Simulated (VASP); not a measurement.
# Be (I4/mmm) in VASP: a series of runs

Be is run at these levels: PBE; tasks: electric field gradients.

Everything below comes from runs of VASP 6.6.1. Logs are shortened: lines on timing, memory, paths and dates and some standing lists are left out, and cuts for length are marked.

## Step 1: The cell of the first run

It takes space group I4/mmm (No. 139, tetragonal). Conventional cell: a = 2.482 Å, b = 2.482 Å, c = 2.538 Å, α = 90.00°, β = 90.00°, γ = 90.00°. Within 2.9 Å of Be (site symmetry 4/mmm) lie 14 Be at 2.17 to 2.54 Å.

## Step 2: Electric field gradients, PBE (z stretched by +1.5 % at fixed volume)

The input, INCAR:

```
SYSTEM = Be
  PREC = Accurate
  ENCUT = 520
  EDIFF = 1E-8
  ISMEAR = -1
  SIGMA = 0.05
  LREAL = .FALSE.
  LASPH = .TRUE.
  NELM = 60
  ALGO = Normal
  ISIF = 2
  LWAVE = .FALSE.
  LCHARG = .FALSE.
  GGA = PE
  LEFG = .TRUE.
  NBANDS = 7
```

The input, KPOINTS:

```
Automatic mesh
0
G
  20 20 20
  0 0 0
```

The input, POSCAR:

```
Be
1.0
   -1.2409627004      1.2409627004      1.2689888070
    1.2409627004     -1.2409627004      1.2689888070
    1.2409627004      1.2409627004     -1.2689888070
Be
1
Direct
    0.0000000000      0.0000000000      0.0000000000
```

Potentials or basis: VASP PAW PBE potentials, release 64 (Be).

The run is started by

```console
$ cat potpaw_PBE.64/Be/POTCAR > POTCAR
$ mpirun -np 1 vasp_std > vasp.out
```

OUTCAR:

```text
SYSTEM = Be
   PREC = Accurate
   ENCUT = 520
   EDIFF = 1E-8
   ISMEAR = -1
   LREAL = .FALSE.
   LASPH = .TRUE.
   NELM = 60
   ISIF = 2
   GGA = PE

 ion  position               nearest neighbor table
   1  0.000  0.000  0.000-

  LATTYP: Found a body centered tetragonal cell.
 ALAT       =     2.4819254008
 C/A-ratio  =     1.0225841652

  Lattice vectors:

 A1 = (  -1.2409627004,   1.2409627004,   1.2689888070)
 A2 = (   1.2409627004,  -1.2409627004,   1.2689888070)
 A3 = (   1.2409627004,   1.2409627004,  -1.2689888070)

Analysis of symmetry for initial positions (statically):
=====================================================================
 Subroutine PRICEL returns:
 Original cell was already a primitive cell.

 Routine SETGRP: Setting up the symmetry group for a
 body centered tetragonal supercell.

 Subroutine GETGRP returns: Found 16 space group operations
 (whereof 16 operations were pure point group operations)
 out of a pool of 16 trial point group operations.

The static configuration has the point symmetry D_4h.

Analysis of symmetry for dynamics (positions and initial velocities):
=====================================================================
 Subroutine PRICEL returns:
 Original cell was already a primitive cell.

 Routine SETGRP: Setting up the symmetry group for a
 body centered tetragonal supercell.

 Subroutine GETGRP returns: Found 16 space group operations
 (whereof 16 operations were pure point group operations)
 out of a pool of 16 trial point group operations.

The dynamic configuration has the point symmetry D_4h.

 Subroutine INISYM returns: Found 16 space group operations
 (whereof 16 operations are pure point group operations),
 and found     1 'primitive' translations

----------------------------------------------------------------------------------------

                                     Primitive cell

  volume of cell :       7.8169

  direct lattice vectors                    reciprocal lattice vectors
    -1.240962700  1.240962700  1.268988807     0.000000000  0.402912996  0.394014508
     1.240962700 -1.240962700  1.268988807     0.402912996  0.000000000  0.394014508
     1.240962700  1.240962700 -1.268988807     0.402912996  0.402912996  0.000000000

  length of vectors
     2.165712225  2.165712225  2.165712225     0.563547970  0.563547970  0.569805024

  position of ions in fractional coordinates (direct lattice)
     0.000000000  0.000000000  0.000000000

  ion indices of the primitive-cell ions
   primitive index   ion index
                 1           1

----------------------------------------------------------------------------------------

 KPOINTS: Automatic mesh

Automatic generation of k-mesh.
 Grid dimensions read from file:
 generate k-points for:   20   20   20

 Generating k-lattice:

  Cartesian coordinates                     Fractional coordinates (reciprocal lattice)
     0.000000000  0.020145650  0.019700725     0.050000000  0.000000000 -0.000000000
     0.020145650  0.000000000  0.019700725     0.000000000  0.050000000 -0.000000000
     0.020145650  0.020145650  0.000000000     0.000000000  0.000000000  0.050000000

  Length of vectors
     0.028177399  0.028177399  0.028490251

  Shift w.r.t. Gamma in fractional coordinates (k-lattice)
     0.000000000  0.000000000  0.000000000

 Subroutine IBZKPT returns following result:
 ===========================================

 Found    641 irreducible k-points:

 Following reciprocal coordinates:
            Coordinates               Weight
  0.000000  0.000000  0.000000      1.000000
  0.050000  0.000000  0.000000      8.000000
  0.100000  0.000000 -0.000000      8.000000
  0.150000  0.000000 -0.000000      8.000000
  0.200000  0.000000 -0.000000      8.000000
  0.250000  0.000000  0.000000      8.000000
[... 16 lines left out ...]
 -0.400000  0.050000  0.000000     16.000000
 -0.350000  0.050000  0.000000     16.000000
 [... further k-points ...]
   k-points           NKPTS =    641   k-points in BZ     NKDIM =    641   number of bands    NBANDS=      7
   number of dos      NEDOS =    301   number of ions     NIONS =      1
   total plane-waves  NPLWV =   4096
   dimension x,y,z NGX =    16 NGY =   16 NGZ =   16
   dimension x,y,z NGXF=    32 NGYF=   32 NGZF=   32
   ions per type =               1
   NGX,Y,Z   is equivalent  to a cutoff of  12.28, 12.28, 12.28 a.u.
   NGXF,Y,Z  is equivalent  to a cutoff of  24.56, 24.56, 24.56 a.u.
 SYSTEM =  Be
   PREC   = accura    normal or accurate (medium, high low for compatibility)
   ISTART =      0    job   : 0-new  1-cont  2-samecut
   ICHARG =      2    charge: 1-file 2-atom 10-const
   ISPIN  =      1    spin polarized calculation?
   LNONCOLLINEAR =      F non collinear calculations
   LSORBIT =      F    spin-orbit coupling
   LASPH  =      T    aspherical Exc in radial PAW
   ENCUT  =  520.0 eV  38.22 Ry    6.18 a.u.   4.03  4.03  4.03*2*pi/ulx,y,z
   NELM   =     60;   NELMIN=  2; NELMDL= -5     # of ELM steps
   EDIFF  = 0.1E-07   stopping-criterion for ELM
   LREAL  =      F    real-space projection
   EDIFFG = 0.1E-06   stopping-criterion for IOM
   NSW    =      0    number of steps for IOM
   IBRION =     -1    ionic relax: 0-MD 1-quasi-New 2-CG
   NFREE  =      0    steps in history (QN), initial steepest desc. (CG)
   ISIF   =      2    stress and relaxation
   ISYM   =      2    0-nonsym 1-usesym 2-fastsym
   POTIM  = 0.5000    time-step for ionic-motion
   TEBEG  =    0.0;   TEEND  =   0.0 temperature during run
   PSTRESS=    0.0 pullay stress
   NELECT =       2.0000    total number of electrons
   NUPDOWN=      -1.0000    fix difference up-down
   EMIN   =  10.00;   EMAX   =-10.00  energy-range for DOS
   EFERMI =   0.00;   METHOD = LEGACY
   ISMEAR =    -1;   SIGMA  =   0.05  broadening in eV -4-tet -1-fermi 0-gaus
   EFERMI_NEDOS =   21; number of points for ismear=-14 and -15
   IALGO  =     38    algorithm
   IMIX   =      4    mixing-type and parameters
     AMIX     =   0.40;   BMIX     =  1.00
     AMIX_MAG =   1.60;   BMIX_MAG =  1.00
  volume/ion in A,a.u.               =       7.82        52.75
  Fermi-wavevector in a.u.,A,eV,Ry     =   1.039297  1.963987 14.696178  1.080139
  Thomas-Fermi vector in A             =   2.173821
   LORBIT       =      0    0 simple, 1 ext, 2 COOP (PROOUT), +10 PAW based schemes
   GGA     = PE    functional components
   LHFCALC =     F    Hartree Fock is set to
   AEXX    =    0.0000 exact exchange contribution
   IVDW    =     0    specifies the selected vdW correction
   LEPSILON=     F    determine dielectric tensor
   LRPA    =     F    only Hartree local field effects (RPA)
 non-spin polarized calculation
  energy-cutoff  :      520.00
  volume of cell :        7.82
 maximum number of plane-waves:       236
   NGX =  7   NGY =  7   NGZ =  7

 number of electron       2.0000000 magnetization

 Free energy of the ion-electron system (eV)
  ---------------------------------------------------
  ext. energy  EPLUGINS =         0.00000000
  ---------------------------------------------------
  free energy    TOTEN  =        -3.66706243 eV

  energy without entropy =       -3.66593038  energy(sigma->0) =       -3.66649640

 E-fermi :   7.9853     XC(G=0): -10.6496

 val. band max:        7.9817758919   @ k =  -0.3500  -0.4000   0.1500
 cond. band min:       8.0140555644   @ k =  -0.3000  -0.3500   0.0500
 fundamental gap:      0.0322796726
 Fermi energy:         7.9852888584

 k-point     1 :       0.0000    0.0000    0.0000
  band No.  band energies     occupation
      1      -4.2960      2.00000
      2      27.3194      0.00000
      3      27.4827      0.00000
      4      27.4827      0.00000
      5      38.4983      0.00000
      6      38.4983      0.00000
      7      39.4883      0.00000

 k-point     2 :       0.0500    0.0000    0.0000
  band No.  band energies     occupation
      1      -4.2087      2.00000
      2      26.9238      0.00000
      3      27.1320      0.00000
      4      27.3218      0.00000
      5      37.4488      0.00000
      6      37.8341      0.00000
      7      39.6236      0.00000

 k-point     3 :       0.1000    0.0000   -0.0000
  band No.  band energies     occupation
      1      -3.9465      2.00000
      2      25.5342      0.00000
      3      26.2539      0.00000
      4      27.0384      0.00000
      5      35.5560      0.00000
      6      36.1403      0.00000
      7      39.4504      0.00000
[... 191 lines left out ...]
 k-point    23 :      -0.4000    0.0500    0.0000
  band No.  band energies     occupation
      1       0.5881      2.00000
      2      11.7453      0.00000
      3      20.8564      0.00000
      4      23.5274      0.00000
      5      30.3763      0.00000
      6      34.0494      0.00000
      7      41.5820      0.00000

 k-point    24 :      -0.3500    0.0500    0.0000
  band No.  band energies     occupation
      1      -0.5580      2.00000
      2      14.0855      0.00000
      3      21.4699      0.00000
      4      24.0023      0.00000
      5      30.9875      0.00000
      6      33.7563      0.00000
      7      40.5076      0.00000

 [... further k-points ...]
[... 5 lines left out ...]
  --------------------------------------------------------------------------------------
  -------------------------------------------------------------------------------------
  Total        0.0536404      0.0536404     -0.0827805      0.0000000     -0.0000000      0.0000000
  in kB       10.9942915     10.9942915    -16.9669376      0.0000000     -0.0000000      0.0000000
  external PRESSURE =       1.6738818 kB  Pullay stress =       0.0000000 kB

 VOLUME and BASIS-vectors are now :
 -----------------------------------------------------------------------------
  energy-cutoff  :      520.00
  volume of cell :        7.82
      direct lattice vectors                 reciprocal lattice vectors
    -1.240962700  1.240962700  1.268988807     0.000000000  0.402912996  0.394014508
     1.240962700 -1.240962700  1.268988807     0.402912996  0.000000000  0.394014508
     1.240962700  1.240962700 -1.268988807     0.402912996  0.402912996  0.000000000

 POSITION                                       TOTAL-FORCE (eV/Angst)
 -----------------------------------------------------------------------------------
      0.00000      0.00000      0.00000        -0.000000     -0.000000      0.000000
 -----------------------------------------------------------------------------------
    total drift:                               -0.000000     -0.000000      0.000000

  FREE ENERGIE OF THE ION-ELECTRON SYSTEM (eV)
  ---------------------------------------------------
  free  energy   TOTEN  =        -3.6670624326 eV

  energy  without entropy=       -3.6659303757  energy(sigma->0) =       -3.66649640

 Electric field gradients (V/A^2)
---------------------------------------------------------------------
 ion       V_xx      V_yy      V_zz      V_xy      V_xz      V_yz
---------------------------------------------------------------------
   1      -0.179    -0.179     0.359    -0.000    -0.000    -0.000
---------------------------------------------------------------------

 Electric field gradients after diagonalization (V/A^2)
 (convention: |V_zz| > |V_xx| > |V_yy|)
----------------------------------------------------------------------
 ion       V_xx      V_yy      V_zz     asymmetry (V_yy - V_xx)/ V_zz
----------------------------------------------------------------------
   1      -0.179    -0.179     0.359       0.000
----------------------------------------------------------------------

           NMR quadrupolar parameters

 Cq : quadrupolar parameter    Cq=e*Q*V_zz/h
 eta: asymmetry parameters     (V_yy - V_xx)/ V_zz
 Q  : nuclear electric quadrupole moment in mb (millibarn)
----------------------------------------------------------------------
 ion       Cq(MHz)       eta       Q (mb)
----------------------------------------------------------------------
   1       0.001       0.000       1.000
----------------------------------------------------------------------
```

It took 19 s on 1 thread of AMD EPYC 7R13 (Zen 3), shared host; peak memory 0.1 GiB.

What came out:

| Property | Result |
| --- | --- |
| Free energy | -3.6671 eV |
| Pressure | 0.2 GPa |
| Band gap on the k mesh | zero (band 1 reaches 11.51 eV, above the bottom of band 2 at 6.77 eV) |

Electric field gradients, principal values (V/Å²):
| atom | least | middle | greatest (by size) |
| --- | --- | --- | --- |
| 1 Be | -0.179 | -0.179 | 0.359 |

Caveat: without QUAD_EFG the Cq values of the log hold for a quadrupole moment of 1 mb, not for the nuclei.

(Part 1 of 2 ends here.)
